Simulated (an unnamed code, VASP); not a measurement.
# Two plane-wave programs on P

```
P
1.0
     3.15299    0.00000    0.00000
     0.00000   33.47976    0.00000
     0.00000    0.00000    4.08196
P
4
Direct
  0.00000 0.96969 0.58262
  0.00000 0.03031 0.41738
  0.50000 0.03031 0.08262
  0.50000 0.96969 0.91738
```

Change from the starting cell: strain -0.040 along x and y, -0.080 along z, atoms carried along.

Alike in both runs: task single point; functional PBEsol; k mesh 8 × 1 × 6; occupations gaussian, width 0.05 eV; no spin polarisation.

|  | VASP | unnamed code |
| --- | --- | --- |
| version | VASP 6.6.1 | unnamed code |
| potentials or method | VASP PAW PBE potentials, release 64 (P) | scalar-relativistic, plane waves, PAW |
| plane-wave cutoff (eV) | 520 | 420 |
| valence electrons in the cell | 20 | 20 |

|  | VASP | unnamed code | unnamed code less VASP |
| --- | --- | --- | --- |
| gap on the k mesh at the Fermi level (eV) | 0.17 | 0.16 | -0.017 |
| least direct gap on the mesh (eV) | 0.38 | 0.36 | -0.017 |
| rms of the force components (eV/Å) | 1.098 | 1.115 | +0.0172 |

VASP's potentials were made for PBE, not for PBEsol. Atom by atom the forces differ by 0.017 eV/Å (rms over components).

How long it took:

- unnamed code: 3.8 s of wall time on 2 threads of an AMD EPYC 7R43 (Zen 3), started by `dft run input.yaml --threads 2 --pin off --max-ram 5120MiB --backend cpu --events-out ev --progress --plain --runs-dir out`.

Each run was timed once on a shared host, so it is rough. A run may also have computed things that aren't shown. The unnamed code was a development build.
